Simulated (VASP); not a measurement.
**InSe: single point with SVWN5**

InSe:

```
CELL_PARAMETERS angstrom
2.03923 1.17735 8.60553
-2.03923 1.17735 8.60553
0.00000 -2.35469 8.60553
ATOMIC_POSITIONS crystal
In 0.88860 0.88860 0.88860
In 0.00000 0.00000 0.00000
Se 0.17190 0.17190 0.17190
Se 0.38350 0.38350 0.38350
```

```yaml
Program: VASP 6.6.1
Task: single point
Functional: SVWN5
Potentials_or_basis: VASP PAW PBE potentials, release 64 (In_d, Se)
Cutoff: 520 eV
k_mesh: 8 × 8 × 8
Occupations: fermi-dirac, width 0.05 eV
Spin: no spin polarisation
```

```json
{
 "Pressure": "-3.9 GPa",
 "Largest force": "0.455 eV/Å",
 "Band gap on the k mesh": "0.08 eV"
}
```

Forces on the atoms (eV/Å):
```
In   0.000  0.000  0.030
In   0.000  0.000 -0.012
Se   0.000  0.000  0.437
Se   0.000  0.000 -0.455
```

Stress tensor (GPa, compression positive):
```
-3.57  0.00  0.00
 0.00 -3.57  0.00
 0.00  0.00 -4.47
```

Levels at points of the mesh, in eV from the valence-band top:
| k point | band 16 | band 17 | band 18 | band 19 | band 20 | band 21 | band 22 | band 23 |
| --- | --- | --- | --- | --- | --- | --- | --- | --- |
| (0.00, 0.00, 0.00) | -1.23 | -1.23 | -1.14 | -1.14 | 1.41 | 1.81 | 4.24 | 4.24 |
| (0.50, 0.00, 0.00) | -2.24 | -2.19 | -2.09 | -1.57 | 1.12 | 1.73 | 3.51 | 3.84 |
| (0.50, 0.50, 0.00) | -2.48 | -2.33 | -1.92 | -1.41 | 0.96 | 1.86 | 3.19 | 3.53 |
| (0.50, 0.50, 0.50) | -1.29 | -1.07 | -1.07 | 0.00 | 0.08 | 1.91 | 4.17 | 4.17 |

Run time: 7.6 min on 1 thread of Intel(R) Xeon(R) 6975P-C (Granite Rapids), with other jobs on the host, peak memory 0.59 GiB.

Caveat: the cell stands under tension; the PAW data sets were made with another functional, which shifts forces and pressure a little; spin-orbit coupling is left out, which moves the levels of the heavy elements. A k mesh can miss the band edges.
